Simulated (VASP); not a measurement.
NaSi2P3:

```
CELL_PARAMETERS angstrom
3.76518 0.00000 0.00000
-1.88259 3.26074 0.00000
0.00000 0.00000 9.21304
ATOMIC_POSITIONS crystal
Na 0.00000 0.00000 0.00000
Si 0.33333 0.66667 0.67110
Si 0.66667 0.33333 0.32890
P 0.33333 0.66667 0.17075
P 0.66667 0.33333 0.82925
P 0.00000 0.00000 0.50000
```

The cell was generated, and may not be a known phase.

| Quantity | Value |
| --- | --- |
| Program | VASP 6.6.1 |
| Task | relaxation of cell and atoms |
| Functional | PBE |
| Potentials or basis | VASP PAW PBE potentials, release 64 (Na_pv, Si, P) |
| Cutoff | 500 eV |
| k mesh | 5 × 5 × 2 |
| Occupations | gaussian, width 0.2 eV |
| Spin | no spin polarisation |

At the start: pressure -8.9 GPa; volume 18.85 Å³/atom.

Task: How do energy, volume and symmetry change on relaxing?

Result: Over 13 steps the energy falls by 353.2 meV/atom and the volume is 17.42 Å³/atom (-7.6 %); space group P-3m1 (No. 164, to 0.1 Å) before and after.

Step by step:
```csv
step,energy change (eV),largest force (eV/Å),pressure (GPa),volume (Å³)
1,0.0000,3.0112,-8.86,113.11
2,-1.2682,1.8193,2.18,96.90
3,-1.2897,1.4781,4.85,94.72
4,-1.6347,0.9183,3.40,97.83
5,-1.7230,1.4623,2.81,100.44
6,-1.9735,0.5052,-2.96,107.48
7,-1.9766,0.4027,-3.52,108.31
8,-2.1030,0.3544,-0.79,104.88
9,-2.1030,0.3536,-0.80,104.89
10,-2.1129,0.1978,1.02,103.23
11,-2.1144,0.1420,0.52,103.67
12,-2.1186,0.0904,0.05,104.28
13,-2.1190,0.0691,-0.13,104.53
```

Final structure:
```cif
data_structure
_symmetry_space_group_name_H-M 'P 1'
_symmetry_Int_Tables_number 1
_cell_length_a 3.4934
_cell_length_b 3.4934
_cell_length_c 9.8899
_cell_angle_alpha 90.000
_cell_angle_beta 90.000
_cell_angle_gamma 120.000
_cell_volume 104.53
loop_
_atom_site_label
_atom_site_type_symbol
_atom_site_fract_x
_atom_site_fract_y
_atom_site_fract_z
_atom_site_occupancy
Na1 Na 0.00000 0.00000 0.00000 1
Si1 Si 0.33333 0.66667 0.65933 1
Si2 Si 0.66667 0.33333 0.34067 1
P1 P 0.33333 0.66667 0.22193 1
P2 P 0.66667 0.33333 0.77807 1
P3 P 0.00000 0.00000 0.50000 1
```

Caveat: the k points lie up to 0.42 Å⁻¹ apart in the final cell; the relaxation stopped at a loose force limit of 0.08 eV/Å, so its end isn't a converged minimum.

The PBE cell relaxation behind this (6 atoms in its input) took 3.1 min on one MPI rank of Intel Xeon (Emerald Rapids). Command: `mpirun -np 1 vasp_std > vasp.out`. The host was shared, so the time is rough.
